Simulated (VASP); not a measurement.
# Pd (Im-3m) in VASP: notebook

Runs on Pd. Level: r2SCAN. Tasks: single point.

All numbers are computed with VASP 6.6.1; they aren't measurements. Logs are shortened: lines on timing, memory, paths and dates and some standing lists are left out, and cuts for length are marked.

## Step 1: The cell of the first run

The structure is cubic, space group Im-3m (No. 229). Conventional cell: a = 3.145 Å, b = 3.145 Å, c = 3.145 Å, α = 90.00°, β = 90.00°, γ = 90.00°. Pd (site symmetry m-3m) has 14 Pd at 2.72 to 3.14 Å within 3.6 Å.

This isn't the form of Pd at room conditions, which is fcc.

## Step 2: Single point, r2SCAN, collinear spin

POSCAR

```
Pd
1.0
   -1.5722810000      1.5722810000      1.5722810000
    1.5722810000     -1.5722810000      1.5722810000
    1.5722810000      1.5722810000     -1.5722810000
Pd
1
Direct
    0.0000000000      0.0000000000      0.0000000000
```

INCAR.step1

```
PREC = Accurate ; ENCUT = 550
ISMEAR = -1 ; SIGMA = 0.1
LREAL = F ; LASPH = T
NELM = 200 ; ISPIN = 2
MAGMOM = 1.2 ; NUPDOWN = 1.2
LMAXMIX = 4 ; NBANDS = 15
GGA = PE ; ALGO = Normal
EDIFF = 1E-5 ; LWAVE = T
LCHARG = F ; GGA_COMPAT = F
```

INCAR.step2

```
PREC = Accurate ; ENCUT = 550
EDIFF = 1E-6 ; ISMEAR = -1
SIGMA = 0.1 ; LREAL = F
LASPH = T ; NELM = 200
ALGO = Normal ; ISIF = 2
LWAVE = F ; LCHARG = T
ISPIN = 2 ; MAGMOM = 1.2
LORBIT = 11 ; NUPDOWN = 1.2
LMAXMIX = 4 ; METAGGA = R2SCAN
LMIXTAU = T ; LELF = T
LVHAR = T ; NBANDS = 15
ISTART = 1 ; GGA_COMPAT = F
```

KPOINTS

```
regular mesh
0
Gamma
  13 13 13
```

Potentials or basis: VASP PAW PBE potentials, release 64 (Pd).

Launch:

```
$ cat potpaw_PBE.64/Pd/POTCAR > POTCAR
$ cp INCAR.step1 INCAR
$ mpirun -np 1 vasp_std > vasp.out
$ cp INCAR.step2 INCAR
$ mpirun -np 1 vasp_std > vasp.out
```

OUTCAR:

```text
PREC = Accurate
   ENCUT = 550
   EDIFF = 1E-6
   ISMEAR = -1
   LREAL = F
   LASPH = T
   NELM = 200
   ISIF = 2
   ISPIN = 2
   LORBIT = 11
   NUPDOWN = 1.2
   METAGGA = R2SCAN
   ISTART = 1

 ion  position               nearest neighbor table
   1  0.000  0.000  0.000-

  LATTYP: Found a body centered cubic cell.
 ALAT       =     3.1445620000

  Lattice vectors:

 A1 = (  -1.5722810000,   1.5722810000,   1.5722810000)
 A2 = (   1.5722810000,  -1.5722810000,   1.5722810000)
 A3 = (   1.5722810000,   1.5722810000,  -1.5722810000)

Analysis of symmetry for initial positions (statically):
=====================================================================
 Subroutine PRICEL returns:
 Original cell was already a primitive cell.

 Routine SETGRP: Setting up the symmetry group for a
 body centered cubic supercell.

 Subroutine GETGRP returns: Found 48 space group operations
 (whereof 48 operations were pure point group operations)
 out of a pool of 48 trial point group operations.

The static configuration has the point symmetry O_h .

Analysis of symmetry for dynamics (positions and initial velocities):
=====================================================================
 Subroutine PRICEL returns:
 Original cell was already a primitive cell.

 Routine SETGRP: Setting up the symmetry group for a
 body centered cubic supercell.

 Subroutine GETGRP returns: Found 48 space group operations
 (whereof 48 operations were pure point group operations)
 out of a pool of 48 trial point group operations.

The dynamic configuration has the point symmetry O_h .

Analysis of structural, dynamic, and magnetic symmetry:
=====================================================================
 Subroutine PRICEL returns:
 Original cell was already a primitive cell.

 Routine SETGRP: Setting up the symmetry group for a
 body centered cubic supercell.

 Subroutine GETGRP returns: Found 48 space group operations
 (whereof 48 operations were pure point group operations)
 out of a pool of 48 trial point group operations.

The overall configuration has the point symmetry O_h .

 Subroutine INISYM returns: Found 48 space group operations
 (whereof 48 operations are pure point group operations),
 and found     1 'primitive' translations

----------------------------------------------------------------------------------------

                                     Primitive cell

  volume of cell :      15.5471

  direct lattice vectors                    reciprocal lattice vectors
    -1.572281000  1.572281000  1.572281000     0.000000000  0.318009313  0.318009313
     1.572281000 -1.572281000  1.572281000     0.318009313  0.000000000  0.318009313
     1.572281000  1.572281000 -1.572281000     0.318009313  0.318009313  0.000000000

  length of vectors
     2.723270576  2.723270576  2.723270576     0.449733083  0.449733083  0.449733083

  position of ions in fractional coordinates (direct lattice)
     0.000000000  0.000000000  0.000000000

  ion indices of the primitive-cell ions
   primitive index   ion index
                 1           1

----------------------------------------------------------------------------------------

 KPOINTS: regular mesh

Automatic generation of k-mesh.
 Grid dimensions read from file:
 generate k-points for:   13   13   13

 Generating k-lattice:

  Cartesian coordinates                     Fractional coordinates (reciprocal lattice)
     0.000000000  0.024462255  0.024462255     0.076923077  0.000000000  0.000000000
     0.024462255  0.000000000  0.024462255     0.000000000  0.076923077  0.000000000
     0.024462255  0.024462255  0.000000000     0.000000000  0.000000000  0.076923077

  Length of vectors
     0.034594853  0.034594853  0.034594853

  Shift w.r.t. Gamma in fractional coordinates (k-lattice)
     0.000000000  0.000000000  0.000000000

 Subroutine IBZKPT returns following result:
 ===========================================

 Found     84 irreducible k-points:

 Following reciprocal coordinates:
            Coordinates               Weight
  0.000000  0.000000  0.000000      1.000000
  0.076923  0.000000  0.000000     12.000000
  0.153846  0.000000  0.000000     12.000000
  0.230769  0.000000  0.000000     12.000000
  0.307692  0.000000  0.000000     12.000000
  0.384615  0.000000  0.000000     12.000000
[... 16 lines left out ...]
  0.153846  0.076923  0.076923     24.000000
  0.230769  0.076923  0.076923     24.000000
 [... further k-points ...]
   k-points           NKPTS =     84   k-points in BZ     NKDIM =     84   number of bands    NBANDS=     15
   number of dos      NEDOS =    301   number of ions     NIONS =      1
   total plane-waves  NPLWV =  13824
   dimension x,y,z NGX =    24 NGY =   24 NGZ =   24
   dimension x,y,z NGXF=    48 NGYF=   48 NGZF=   48
   ions per type =               1
   NGX,Y,Z   is equivalent  to a cutoff of  14.65, 14.65, 14.65 a.u.
   NGXF,Y,Z  is equivalent  to a cutoff of  29.30, 29.30, 29.30 a.u.
 SYSTEM =  unknown system
   PREC   = accura    normal or accurate (medium, high low for compatibility)
   ISTART =      1    job   : 0-new  1-cont  2-samecut
   ICHARG =      0    charge: 1-file 2-atom 10-const
   ISPIN  =      2    spin polarized calculation?
   LNONCOLLINEAR =      F non collinear calculations
   LSORBIT =      F    spin-orbit coupling
   LASPH  =      T    aspherical Exc in radial PAW
   ENCUT  =  550.0 eV  40.42 Ry    6.36 a.u.   5.21  5.21  5.21*2*pi/ulx,y,z
   NELM   =    200;   NELMIN=  2; NELMDL=  0     # of ELM steps
   EDIFF  = 0.1E-05   stopping-criterion for ELM
   LREAL  =      F    real-space projection
   EDIFFG = 0.1E-04   stopping-criterion for IOM
   NSW    =      0    number of steps for IOM
   IBRION =     -1    ionic relax: 0-MD 1-quasi-New 2-CG
   NFREE  =      0    steps in history (QN), initial steepest desc. (CG)
   ISIF   =      2    stress and relaxation
   ISYM   =      2    0-nonsym 1-usesym 2-fastsym
   POTIM  = 0.5000    time-step for ionic-motion
   TEBEG  =    0.0;   TEEND  =   0.0 temperature during run
   PSTRESS=    0.0 pullay stress
   NELECT =      10.0000    total number of electrons
   NUPDOWN=       1.2000    fix difference up-down
   EMIN   =  10.00;   EMAX   =-10.00  energy-range for DOS
   EFERMI =   0.00;   METHOD = LEGACY
   ISMEAR =    -1;   SIGMA  =   0.10  broadening in eV -4-tet -1-fermi 0-gaus
   EFERMI_NEDOS =   21; number of points for ismear=-14 and -15
   IALGO  =     38    algorithm
   IMIX   =      4    mixing-type and parameters
     AMIX     =   0.40;   BMIX     =  1.00
     AMIX_MAG =   1.60;   BMIX_MAG =  1.00
  volume/ion in A,a.u.               =      15.55       104.92
  Fermi-wavevector in a.u.,A,eV,Ry     =   1.413160  2.670485 27.171123  1.997021
  Thomas-Fermi vector in A             =   2.534834
   LORBIT       =     11    0 simple, 1 ext, 2 COOP (PROOUT), +10 PAW based schemes
   METAGGA = R2SCAN    functional components
   LHFCALC =     F    Hartree Fock is set to
   AEXX    =    0.0000 exact exchange contribution
   IVDW    =     0    specifies the selected vdW correction
   LEPSILON=     F    determine dielectric tensor
   LRPA    =     F    only Hartree local field effects (RPA)
 spin polarized calculation
  energy-cutoff  :      550.00
  volume of cell :       15.55
 maximum number of plane-waves:       470
 NGX is ok and might be reduce to    24

 number of electron      10.0000002 magnetization       1.2000000

 Free energy of the ion-electron system (eV)
  ---------------------------------------------------
  ext. energy  EPLUGINS =         0.00000000
  ---------------------------------------------------
  free energy    TOTEN  =       -22.18425118 eV

  energy without entropy =      -22.13208930  energy(sigma->0) =      -22.15817024

 E-fermi :   8.3096     XC(G=0): -13.8797

 val. band max:       11.5049933503   @ k =   0.3846   0.0769   0.0769
 cond. band min:       8.3297909708   @ k =   0.3077   0.0000   0.0000
 fundamental gap:     -3.1752023795
 Fermi energy:        11.8504010885

 spin component 1

 k-point     1 :       0.0000    0.0000    0.0000
  band No.  band energies     occupation
      1       1.6345      1.00000
      2       5.1647      1.00000
      3       5.1647      1.00000
      4       5.1647      1.00000
      5       7.0753      1.00000
      6       7.0753      1.00000
      7      28.7243      0.00000
      8      28.7243      0.00000
      9      28.7243      0.00000
     10      29.2158      0.00000
     11      36.9512      0.00000
     12      36.9512      0.00000
     13      37.9782      0.00000
     14      37.9782      0.00000
     15      37.9782      0.00000
[... 397 lines left out ...]
 k-point    24 :       0.2308    0.0769    0.0769
  band No.  band energies     occupation
      1       3.7646      1.00000
      2       4.3725      1.00000
      3       5.5039      1.00000
      4       6.9023      1.00000
      5       7.1708      1.00000
      6       8.4488      1.00000
      7      21.9574      0.00000
      8      25.0090      0.00000
      9      26.4868      0.00000
     10      29.2726      0.00000
     11      31.8315      0.00000
     12      36.8595      0.00000
     13      37.8248      0.00000
     14      38.4709      0.00000
     15      41.3232      0.00000

 [... further k-points ...]

 spin component 2

 k-point     1 :       0.0000    0.0000    0.0000
  band No.  band energies     occupation
      1       2.1345      1.00000
      2       6.2370      1.00000
      3       6.2370      1.00000
      4       6.2370      1.00000
      5       7.9770      0.96531
      6       7.9770      0.96531
      7      29.2257      0.00000
      8      29.2257      0.00000
      9      29.2257      0.00000
     10      31.8356      0.00000
     11      37.4127      0.00000
     12      37.4127      0.00000
     13      38.6374      0.00000
     14      38.6374      0.00000
     15      38.6374      0.00000
[... 397 lines left out ...]
 k-point    24 :       0.2308    0.0769    0.0769
  band No.  band energies     occupation
      1       4.5359      1.00000
      2       5.3927      1.00000
      3       6.3501      1.00000
      4       7.8487      0.99014
      5       8.0901      0.89979
      6       9.4397      0.00001
      7      22.5878      0.00000
      8      25.5355      0.00000
      9      27.0809      0.00000
     10      31.8748      0.00000
     11      32.3643      0.00000
     12      37.4650      0.00000
     13      38.3449      0.00000
     14      38.9972      0.00000
     15      42.4516      0.00000

 [... further k-points ...]

------------------------ aborting loop because EDIFF is reached ----------------------------------------

  FORCE on cell =-STRESS in cart. coord.  units (eV):
  Direction    XX          YY          ZZ          XY          YZ          ZX
  --------------------------------------------------------------------------------------
  -------------------------------------------------------------------------------------
  Total        0.2665377      0.2665377      0.2665377     -0.0000000      0.0000000      0.0000000
  in kB       27.4674700     27.4674700     27.4674700     -0.0000000      0.0000000      0.0000000
  external PRESSURE =      27.4674700 kB  Pullay stress =       0.0000000 kB

 VOLUME and BASIS-vectors are now :
 -----------------------------------------------------------------------------
  energy-cutoff  :      550.00
  volume of cell :       15.55
      direct lattice vectors                 reciprocal lattice vectors
    -1.572281000  1.572281000  1.572281000     0.000000000  0.318009313  0.318009313
     1.572281000 -1.572281000  1.572281000     0.318009313  0.000000000  0.318009313
     1.572281000  1.572281000 -1.572281000     0.318009313  0.318009313  0.000000000

 POSITION                                       TOTAL-FORCE (eV/Angst)
 -----------------------------------------------------------------------------------
      0.00000      0.00000      0.00000         0.000000      0.000000     -0.000000
 -----------------------------------------------------------------------------------
    total drift:                               -0.000000      0.000000      0.000000

  FREE ENERGIE OF THE ION-ELECTRON SYSTEM (eV)
  ---------------------------------------------------
  free  energy   TOTEN  =       -22.1842511797 eV

  energy  without entropy=      -22.1320892988  energy(sigma->0) =      -22.15817024

 total charge

# of ion       s       p       d       tot
------------------------------------------
    1        0.530   0.494   8.320   9.345

 magnetization (x)

# of ion       s       p       d       tot
------------------------------------------
    1        0.071   0.118   0.959   1.148
```

Run time: 3 min. Hardware: 1 thread of Intel Xeon (Emerald Rapids), shared host; peak memory 0.18 GiB.

Results:

```yaml
Free_energy: -22.1843 eV
Pressure: 2.7 GPa
Net_moment: 1.20 μB per cell
Site_moments: Pd +1.15 μB
Valence_electrons_inside_the_program's_atomic_spheres: Pd 9.35
```

Caveat: the PAW data sets were made with another functional, which shifts forces and pressure a little; the total moment is fixed, so each spin has its own Fermi level and the state may be an excited one.

## Step 3: Single point, r2SCAN, collinear spin

POSCAR is that of step 2.

INCAR.step1

```
  PREC = Accurate
  ENCUT = 550
  ISMEAR = -1
  SIGMA = 0.1
  LREAL = F
  LASPH = T
  NELM = 200
  ISPIN = 2
  MAGMOM = 0.8
  NUPDOWN = 0.8
  LMAXMIX = 4
  NBANDS = 15
  GGA = PE
  ALGO = Normal
  EDIFF = 1E-5
  LWAVE = T
  LCHARG = F
  GGA_COMPAT = F
```

INCAR.step2

```
  PREC = Accurate
  ENCUT = 550
  EDIFF = 1E-6
  ISMEAR = -1
  SIGMA = 0.1
  LREAL = F
  LASPH = T
  NELM = 200
  ALGO = Normal
  ISIF = 2
  LWAVE = F
  LCHARG = F
  ISPIN = 2
  MAGMOM = 0.8
  LORBIT = 11
  NUPDOWN = 0.8
  LMAXMIX = 4
  METAGGA = R2SCAN
  LMIXTAU = T
  NBANDS = 15
  ISTART = 1
  GGA_COMPAT = F
```

KPOINTS is that of step 2.

Potentials or basis: VASP PAW PBE potentials, release 64 (Pd).

Launch:

```
$ cat potpaw_PBE.64/Pd/POTCAR > POTCAR
$ cp INCAR.step1 INCAR
$ mpirun -np 1 vasp_std > vasp.out
$ cp INCAR.step2 INCAR
$ mpirun -np 1 vasp_std > vasp.out
```

It took 2 min on 1 thread of Intel Xeon 8481C, shared host; peak memory 0.18 GiB.

Results (log left out):

```
Free energy                                           : -22.7060 eV
Pressure                                              : -1.6 GPa
Net moment                                            : 0.80 μB per cell
Site moments                                          : Pd +0.78 μB
Valence electrons inside the program's atomic spheres : Pd 9.37
```

Caveat: the PAW data sets were made with another functional, which shifts forces and pressure a little; the total moment is fixed, so each spin has its own Fermi level and the state may be an excited one.

## Step 4: Single point, r2SCAN, collinear spin

POSCAR is that of step 3.

INCAR.step1

```
ALGO = Normal
EDIFF = 1E-5
ENCUT = 550
GGA = PE
GGA_COMPAT = F
ISMEAR = -1
ISPIN = 2
LASPH = T
LCHARG = F
LMAXMIX = 4
LREAL = F
LWAVE = T
MAGMOM = 0.3
NBANDS = 15
NELM = 200
NUPDOWN = 0.3
PREC = Accurate
SIGMA = 0.1
```

INCAR.step2

```
ALGO = Normal
EDIFF = 1E-6
ENCUT = 550
GGA_COMPAT = F
ISIF = 2
ISMEAR = -1
ISPIN = 2
ISTART = 1
LASPH = T
LCHARG = F
LMAXMIX = 4
LMIXTAU = T
LORBIT = 11
LREAL = F
LWAVE = F
MAGMOM = 0.3
METAGGA = R2SCAN
NBANDS = 15
NELM = 200
NUPDOWN = 0.3
PREC = Accurate
SIGMA = 0.1
```

KPOINTS

```
k-points
0
Gamma
  13 13 13
```

Launch:

```
$ cat potpaw_PBE.64/Pd/POTCAR > POTCAR
$ cp INCAR.step1 INCAR
$ mpirun -np 1 vasp_std > vasp.out
$ cp INCAR.step2 INCAR
$ mpirun -np 1 vasp_std > vasp.out
```

Wall time 87 s (1 thread of Intel Xeon 8481C, shared host); peak memory 0.18 GiB.

It converged, with:

```
Free energy                                           : -22.9098 eV
Pressure                                              : -4.1 GPa
Net moment                                            : 0.30 μB per cell
Site moments                                          : Pd +0.30 μB
Valence electrons inside the program's atomic spheres : Pd 9.39
```

Caveat: the cell stands under tension; the PAW data sets were made with another functional, which shifts forces and pressure a little; the total moment is fixed, so each spin has its own Fermi level and the state may be an excited one.

## Step 5: Summary

```csv
fixed moment (μB),pressure (GPa),moment (μB)
1.2,2.7,1.20
0.8,-1.6,0.80
0.3,-4.1,0.30
```

Alike in all rows: task single point; level r2SCAN; potentials or basis VASP PAW PBE potentials, release 64 (Pd); spin collinear; cell as given; k mesh 13 × 13 × 13; cutoff (eV) 550; smearing fermi-dirac 0.1 eV.

Caveats: the PAW data sets were made with another functional, which shifts forces and pressure a little; the total moment is fixed, so each spin has its own Fermi level and the state may be an excited one; the cell stands under tension (at least some runs).

Absolute energies hang on the potentials; compare differences alone.
